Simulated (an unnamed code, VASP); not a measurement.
## Ti4Ga: VASP beside the unnamed code

```xyz
5
Lattice="3.2343 -3.8787 0.0000 3.2343 3.8787 0.0000 0.0000 0.0000 2.9472" Properties=species:S:1:pos:R:3 pbc="T T T"
Ti    3.2343   -1.8055    1.4736
Ti    1.8342    0.0000    0.0000
Ti    4.6343    0.0000    0.0000
Ti    3.2343    1.8055    1.4736
Ga    3.2343    0.0000    1.4736
```

Change from the starting cell: species swapped into the FeCl4 type (Cmmm, No. 65).

Alike in both runs: task single point; functional PBE; k mesh 4 × 4 × 6; occupations gaussian, width 0.1 eV; no spin polarisation.

```csv
,VASP,unnamed code
version,VASP 6.6.1,unnamed code
potentials or method,"VASP PAW PBE potentials, release 64 (Ti_sv, Ga_d)","scalar-relativistic, plane waves, PAW"
plane-wave cutoff (eV),520,420
valence electrons in the cell,61,61
```

The unnamed code gave:

| Item | Value |
| --- | --- |
| gap on the k mesh at the Fermi level (eV) | none |
| rms of the force components (eV/Å) | 8.461 |

**Question.** What did VASP give for the same quantities?

**Answer.** gap on the k mesh at the Fermi level (eV): none; rms of the force components (eV/Å): 8.859.

Atom by atom the forces differ by 0.413 eV/Å (rms over components). A gap of «none» marks a metal or a gap that the smearing closes. The functional is the same, so the differences come from potentials, cutoffs and numerics.

Run times:

- unnamed code: 5.5 s of wall time on 1 thread of an Intel Xeon at 2.7 GHz, started by `dft run input.yaml --threads 1 --pin off --max-ram 2560MiB --backend cpu --events-out ev --progress --plain --runs-dir out`.

Each run was timed once on a host shared with other jobs, which can slow it. A run may also have computed things that aren't shown. The unnamed code was a development build. These times show the scale of the cost.
